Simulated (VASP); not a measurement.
# Ba2AgSbO5 (P4/mmm) in VASP: a series of runs, part 2 of 2

VASP 6.6.1. Earlier steps stand in the parts before.

### 3 Single point, PBE

File INCAR:

```
SYSTEM = Ba2AgSbO5
ALGO = Normal
EDIFF = 1E-6
ENCUT = 600
GGA = PE
GGA_COMPAT = .FALSE.
ISIF = 2
ISMEAR = -1
LASPH = .TRUE.
LCHARG = .TRUE.
LELF = .TRUE.
LREAL = .FALSE.
LVHAR = .TRUE.
LWAVE = .FALSE.
NBANDS = 43
NELM = 120
PREC = Accurate
SIGMA = 0.091
```

File KPOINTS:

```
k-points
0
G
  5 5 2
  0 0 0
```

File POSCAR:

```
Ba2AgSbO5
1.0
    3.8603540000      0.0000000000      0.0000000000
    0.0000000000      3.8603540000      0.0000000000
    0.0000000000      0.0000000000      9.5656570000
O Ag Sb Ba
5 1 1 2
Direct
    0.5000000000      0.5000000000      0.0000000000
    0.5000000000      0.0000000000      0.5000000000
    0.0000000000      0.5000000000      0.5000000000
    0.0000000000      0.0000000000      0.3000000000
    0.0000000000      0.0000000000      0.7000000000
    0.0000000000      0.0000000000      0.5000000000
    0.0000000000      0.0000000000      0.0000000000
    0.5000000000      0.5000000000      0.3080000000
    0.5000000000      0.5000000000      0.6920000000
```

Potentials or basis: VASP PAW PBE potentials, release 64 (O, Ag, Sb, Ba_sv).

Started as:

```
$ cat potpaw_PBE.64/O/POTCAR potpaw_PBE.64/Ag/POTCAR potpaw_PBE.64/Sb/POTCAR potpaw_PBE.64/Ba_sv/POTCAR > POTCAR
$ mpirun -np 1 vasp_std > vasp.out
```

OUTCAR:

```text
SYSTEM = Ba2AgSbO5
   EDIFF = 1E-6
   ENCUT = 600
   GGA = PE
   ISIF = 2
   ISMEAR = -1
   LASPH = .TRUE.
   LREAL = .FALSE.
   NELM = 120
   PREC = Accurate

 ion  position               nearest neighbor table
   1  0.500  0.500  0.000-   7 2.73   7 2.73   7 2.73   7 2.73   9 2.95   8 2.95
   2  0.500  0.000  0.500-   6 1.93   6 1.93   9 2.66   8 2.66   9 2.66   8 2.66
   3  0.000  0.500  0.500-   6 1.93   6 1.93   9 2.66   8 2.66   8 2.66   9 2.66
   4  0.000  0.000  0.300-   6 1.91   8 2.73   8 2.73   8 2.73   8 2.73   7 2.87
   5  0.000  0.000  0.700-   6 1.91   9 2.73   9 2.73   9 2.73   9 2.73   7 2.87
   6  0.000  0.000  0.500-   4 1.91   5 1.91   2 1.93   3 1.93   3 1.93   2 1.93   8 3.29   8 3.29
                             9 3.29   9 3.29   8 3.29   9 3.29   8 3.29   9 3.29
   7  0.000  0.000  0.000-   1 2.73   1 2.73   1 2.73   1 2.73   5 2.87   4 2.87   8 4.02   9 4.02
                             9 4.02   8 4.02   9 4.02   8 4.02   8 4.02   9 4.02
   8  0.500  0.500  0.308-   2 2.66   3 2.66   2 2.66   3 2.66   4 2.73   4 2.73   4 2.73   4 2.73
                             1 2.95   6 3.29   6 3.29   6 3.29   6 3.29   9 3.67   7 4.02   7 4.02
   9  0.500  0.500  0.692-   2 2.66   3 2.66   2 2.66   3 2.66   5 2.73   5 2.73   5 2.73   5 2.73
                             1 2.95   6 3.29   6 3.29   6 3.29   6 3.29   8 3.67   7 4.02   7 4.02

  LATTYP: Found a simple tetragonal cell.
 ALAT       =     3.8603540000
 C/A-ratio  =     2.4779222320

  Lattice vectors:

 A1 = (   3.8603540000,   0.0000000000,   0.0000000000)
 A2 = (   0.0000000000,   3.8603540000,   0.0000000000)
 A3 = (   0.0000000000,   0.0000000000,   9.5656570000)

Analysis of symmetry for initial positions (statically):
=====================================================================
 Subroutine PRICEL returns:
 Original cell was already a primitive cell.

 Routine SETGRP: Setting up the symmetry group for a
 simple tetragonal supercell.

 Subroutine GETGRP returns: Found 16 space group operations
 (whereof 16 operations were pure point group operations)
 out of a pool of 16 trial point group operations.

The static configuration has the point symmetry D_4h.

Analysis of symmetry for dynamics (positions and initial velocities):
=====================================================================
 Subroutine PRICEL returns:
 Original cell was already a primitive cell.

 Routine SETGRP: Setting up the symmetry group for a
 simple tetragonal supercell.

 Subroutine GETGRP returns: Found 16 space group operations
 (whereof 16 operations were pure point group operations)
 out of a pool of 16 trial point group operations.

The dynamic configuration has the point symmetry D_4h.

 Subroutine INISYM returns: Found 16 space group operations
 (whereof 16 operations are pure point group operations),
 and found     1 'primitive' translations

----------------------------------------------------------------------------------------

                                     Primitive cell

  volume of cell :     142.5506

  direct lattice vectors                    reciprocal lattice vectors
     3.860354000  0.000000000  0.000000000     0.259043601  0.000000000  0.000000000
[... 66 lines left out ...]
  0.200000  0.200000  0.500000      4.000000
  0.400000  0.200000  0.500000      8.000000
  0.400000  0.400000  0.500000      4.000000
   k-points           NKPTS =     12   k-points in BZ     NKDIM =     12   number of bands    NBANDS=     43
   number of dos      NEDOS =    301   number of ions     NIONS =      9
   total plane-waves  NPLWV =  81920
   dimension x,y,z NGX =    32 NGY =   32 NGZ =   80
   dimension x,y,z NGXF=    64 NGYF=   64 NGZF=  160
   ions per type =               5   1   1   2
   NGX,Y,Z   is equivalent  to a cutoff of  13.78, 13.78, 13.90 a.u.
   NGXF,Y,Z  is equivalent  to a cutoff of  27.56, 27.56, 27.81 a.u.
 SYSTEM =  Ba2AgSbO5
   PREC   = accura    normal or accurate (medium, high low for compatibility)
   ISTART =      0    job   : 0-new  1-cont  2-samecut
   ICHARG =      2    charge: 1-file 2-atom 10-const
   ISPIN  =      1    spin polarized calculation?
   LNONCOLLINEAR =      F non collinear calculations
   LSORBIT =      F    spin-orbit coupling
   LASPH  =      T    aspherical Exc in radial PAW
   ENCUT  =  600.0 eV  44.10 Ry    6.64 a.u.   7.71  7.71 19.10*2*pi/ulx,y,z
   NELM   =    120;   NELMIN=  2; NELMDL= -5     # of ELM steps
   EDIFF  = 0.1E-05   stopping-criterion for ELM
   LREAL  =      F    real-space projection
   EDIFFG = 0.1E-04   stopping-criterion for IOM
   NSW    =      0    number of steps for IOM
   IBRION =     -1    ionic relax: 0-MD 1-quasi-New 2-CG
   NFREE  =      0    steps in history (QN), initial steepest desc. (CG)
   ISIF   =      2    stress and relaxation
   ISYM   =      2    0-nonsym 1-usesym 2-fastsym
   POTIM  = 0.5000    time-step for ionic-motion
   TEBEG  =    0.0;   TEEND  =   0.0 temperature during run
   PSTRESS=    0.0 pullay stress
   NELECT =      66.0000    total number of electrons
   NUPDOWN=      -1.0000    fix difference up-down
   EMIN   =  10.00;   EMAX   =-10.00  energy-range for DOS
   EFERMI =   0.00;   METHOD = LEGACY
   ISMEAR =    -1;   SIGMA  =   0.09  broadening in eV -4-tet -1-fermi 0-gaus
   EFERMI_NEDOS =   21; number of points for ismear=-14 and -15
   IALGO  =     38    algorithm
   IMIX   =      4    mixing-type and parameters
     AMIX     =   0.40;   BMIX     =  1.00
     AMIX_MAG =   1.60;   BMIX_MAG =  1.00
  volume/ion in A,a.u.               =      15.84       106.89
  Fermi-wavevector in a.u.,A,eV,Ry     =   1.266484  2.393308 21.823504  1.603982
  Thomas-Fermi vector in A             =   2.399683
   LORBIT       =      0    0 simple, 1 ext, 2 COOP (PROOUT), +10 PAW based schemes
   GGA     = PE    functional components
   LHFCALC =     F    Hartree Fock is set to
   AEXX    =    0.0000 exact exchange contribution
   IVDW    =     0    specifies the selected vdW correction
   LEPSILON=     F    determine dielectric tensor
   LRPA    =     F    only Hartree local field effects (RPA)
 non-spin polarized calculation
  energy-cutoff  :      600.00
  volume of cell :      142.55
 maximum number of plane-waves:      4774
 NGX is ok and might be reduce to    32

 number of electron      65.9999990 magnetization

 Free energy of the ion-electron system (eV)
  ---------------------------------------------------
  ext. energy  EPLUGINS =         0.00000000
  ---------------------------------------------------
  free energy    TOTEN  =       -44.43508820 eV

  energy without entropy =      -44.38857193  energy(sigma->0) =      -44.41183007

 E-fermi :   4.5724     XC(G=0): -10.5632

 val. band max:        4.5553840878   @ k =   0.4000   0.0000   0.5000
 cond. band min:       4.6407545173   @ k =   0.0000   0.0000   0.0000
 fundamental gap:      0.0853704295
 Fermi energy:         4.5724032201

 k-point     1 :       0.0000    0.0000    0.0000
  band No.  band energies     occupation
      1     -21.1378      2.00000
      2     -20.9692      2.00000
      3     -14.4226      2.00000
      4     -13.5919      2.00000
      5     -12.7287      2.00000
      6     -12.6157      2.00000
[... 541 lines left out ...]
     42      11.7885      0.00000
     43      11.9885      0.00000

------------------------ aborting loop because EDIFF is reached ----------------------------------------

  FORCE on cell =-STRESS in cart. coord.  units (eV):
  Direction    XX          YY          ZZ          XY          YZ          ZX
  --------------------------------------------------------------------------------------
  -------------------------------------------------------------------------------------
  Total       15.0769758     15.0769758     15.0640448      0.0000000     -0.0000000      0.0000000
  in kB      169.4555319    169.4555319    169.3101961      0.0000000     -0.0000000      0.0000000
  external PRESSURE =     169.4070867 kB  Pullay stress =       0.0000000 kB

 VOLUME and BASIS-vectors are now :
 -----------------------------------------------------------------------------
  energy-cutoff  :      600.00
  volume of cell :      142.55
      direct lattice vectors                 reciprocal lattice vectors
     3.860354000  0.000000000  0.000000000     0.259043601  0.000000000  0.000000000
     0.000000000  3.860354000  0.000000000     0.000000000  0.259043601  0.000000000
     0.000000000  0.000000000  9.565657000     0.000000000  0.000000000  0.104540650

 POSITION                                       TOTAL-FORCE (eV/Angst)
 -----------------------------------------------------------------------------------
      1.93018      1.93018      0.00000        -0.000000      0.000000      0.000000
      1.93018      0.00000      4.78283        -0.000000      0.000000      0.000000
      0.00000      1.93018      4.78283        -0.000000      0.000000      0.000000
      0.00000      0.00000      2.86970        -0.000000      0.000000     -3.942549
      0.00000      0.00000      6.69596         0.000000     -0.000000      3.942549
      0.00000      0.00000      4.78283        -0.000000      0.000000      0.000000
      0.00000      0.00000      0.00000        -0.000000      0.000000      0.000000
      1.93018      1.93018      2.94622         0.000000      0.000000     -1.741075
      1.93018      1.93018      6.61943        -0.000000     -0.000000      1.741075
 -----------------------------------------------------------------------------------
    total drift:                                0.000000     -0.000000     -0.000000

  FREE ENERGIE OF THE ION-ELECTRON SYSTEM (eV)
  ---------------------------------------------------
  free  energy   TOTEN  =       -44.4350882024 eV

  energy  without entropy=      -44.3885719281  energy(sigma->0) =      -44.41183007
```

Run time: 2 min. Hardware: 1 thread of Intel Xeon (Emerald Rapids), shared host; peak memory 0.33 GiB.

What came out:

- Free energy: -44.4351 eV
- Pressure: 16.9 GPa
- Largest force: 3.943 eV/Å
- Band gap on the k mesh: zero (bands 33 and 34 overlap by 1.94 eV)

Forces in eV/Å, atoms in the order of the input:
```
O    0.000  0.000  0.000
O    0.000  0.000  0.000
O    0.000  0.000  0.000
O    0.000  0.000 -3.943
O    0.000  0.000  3.943
Ag   0.000  0.000  0.000
Sb   0.000  0.000  0.000
Ba   0.000  0.000 -1.741
Ba   0.000  0.000  1.741
```

Caveat: the cell stands under pressure; spin-orbit coupling is left out, which moves the levels of the heavy elements; forces of over 1 eV/Å act on the atoms, so gaps and moduli don't describe the material at rest.

The gap in the log of VASP goes by the Fermi energy; the results here count the filled bands.